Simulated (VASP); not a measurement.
**AlN: single point with HSE06**

Crystal: AlN.

```xyz
4
Lattice="3.2726 0.0000 0.0000 -1.6363 2.8341 0.0000 0.0000 0.0000 4.8002" Properties=species:S:1:pos:R:3 pbc="T T T"
Al    0.0000    1.8894   -0.0423
Al    1.6363    0.9447    2.3578
N     0.0000    1.8894    1.8664
N     1.6363    0.9447    4.2666
```

This cell differs from its parent crystal: epitaxial xy strain +5.3%.

```
Program                            : VASP 6.6.1
Task                               : single point
Functional                         : HSE06
Potentials or basis                : VASP PAW PBE potentials, release 64 (Al, N)
Cutoff                             : 520 eV
k mesh                             : 6 × 6 × 4
Occupations                        : gaussian, width 0.01 eV
Spin                               : no spin polarisation
Dipole correction                  : no
Grid for exact exchange (PRECFOCK) : Normal
Further INCAR settings             : ALGO = Normal; EDIFF = 1e-06; NBANDS = 16
Share of exact exchange            : 0.25
Screening parameter                : 0.2079 1/Å
```

```yaml
Pressure: -14.5 GPa
Largest_force: 0.005 eV/Å
Band_gap_on_the_k_mesh: 4.49 eV
```

Forces in eV/Å, atoms in the order of the input:
```
Al   0.000  0.000 -0.005
Al   0.000  0.000 -0.005
N    0.000  0.000  0.005
N    0.000  0.000  0.005
```

Stress tensor (GPa, compression positive):
```
-21.30   0.00   0.00
  0.00 -21.30   0.00
  0.00   0.00  -0.85
```

Levels at points of the mesh, in eV from the valence-band top:
```
           k point  band 6  band 7  band 8  band 9  band 10  band 11
(0.00, 0.00, 0.00)   -0.76   -0.76    0.00    4.49     6.34    11.01
(0.50, 0.00, 0.00)   -3.03   -2.13   -1.11    6.04     7.20     8.68
(0.00, 0.00, 0.50)   -1.29   -1.29   -1.29    6.68     6.68    11.34
(0.50, 0.00, 0.50)   -2.19   -1.51   -1.51    6.19     6.19    10.06
```

Wall time 63 min on 1 thread of Intel Xeon 8259CL (shared host), peak memory 0.27 GiB.

Caveat: the cell differs from its parent crystal (epitaxial xy strain +5.3%); the stress differs along the axes, from -21 to -1 GPa; the PAW data sets were made with another functional, which shifts forces and pressure a little.
